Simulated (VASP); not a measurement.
Te:

```
Te
1.0
     4.45400    0.00000    0.00000
    -2.22700    3.85728    0.00000
     0.00000    0.00000    5.92400
Te
3
Cartesian
  1.1981 0.0000 1.9747
  -0.5991 1.0376 3.9493
  1.6279 2.8197 0.0000
```

| Quantity | Value |
| --- | --- |
| Program | VASP 6.6.1 |
| Task | relaxation of cell and atoms |
| Functional | LDA |
| Potentials or basis | VASP PAW LDA potentials, release 64 (Te) |
| Cutoff | 600 eV |
| k mesh | 9 × 9 × 6 |
| Occupations | gaussian, width 0.01 eV |
| Spin | no spin polarisation |

At the start: pressure -1.8 GPa; volume 33.93 Å³/atom.

**Question.** Where does the relaxation end?

**Answer.** Over 10 steps the energy falls by 21.1 meV/atom and the volume is 31.34 Å³/atom (-7.6 %); space group P3_121 (No. 152, to 0.1 Å) before and after.

Step by step:
| step | energy change (eV) | largest force (eV/Å) | pressure (GPa) | volume (Å³) |
| --- | --- | --- | --- | --- |
| 1 | 0.0000 | 0.0863 | -1.84 | 101.78 |
| 2 | -0.0197 | 0.3707 | 1.05 | 96.13 |
| 3 | -0.0243 | 0.2830 | 0.11 | 97.77 |
| 4 | -0.0376 | 0.2318 | 0.12 | 96.87 |
| 5 | -0.0600 | 0.0995 | 0.38 | 94.15 |
| 6 | -0.0614 | 0.0589 | 0.55 | 93.19 |
| 7 | -0.0573 | 0.0604 | -1.02 | 95.47 |
| 8 | -0.0629 | 0.0157 | -0.02 | 93.97 |
| 9 | -0.0631 | 0.0103 | -0.01 | 93.99 |
| 10 | -0.0632 | 0.0038 | -0.01 | 94.02 |

Final structure:
```yaml
crystal:
  lattice:
    - [4.27598, 0.00000, 0.00000]
    - [-2.13799, 3.70311, 0.00000]
    - [0.00000, 0.00000, 5.93746]
  atoms:
    - { symbol: Te, position: [0.28698, 0.00000, 0.33333] }
    - { symbol: Te, position: [0.00000, 0.28698, 0.66667] }
    - { symbol: Te, position: [0.71302, 0.71302, 0.00000] }
```

The LDA cell relaxation behind this (3 atoms in its input) took 8.3 min (wall time) on one MPI rank of Intel Xeon 8481C. Launch command: `mpirun -np 1 vasp_std > vasp.out`. The host was shared, so the time is rough.
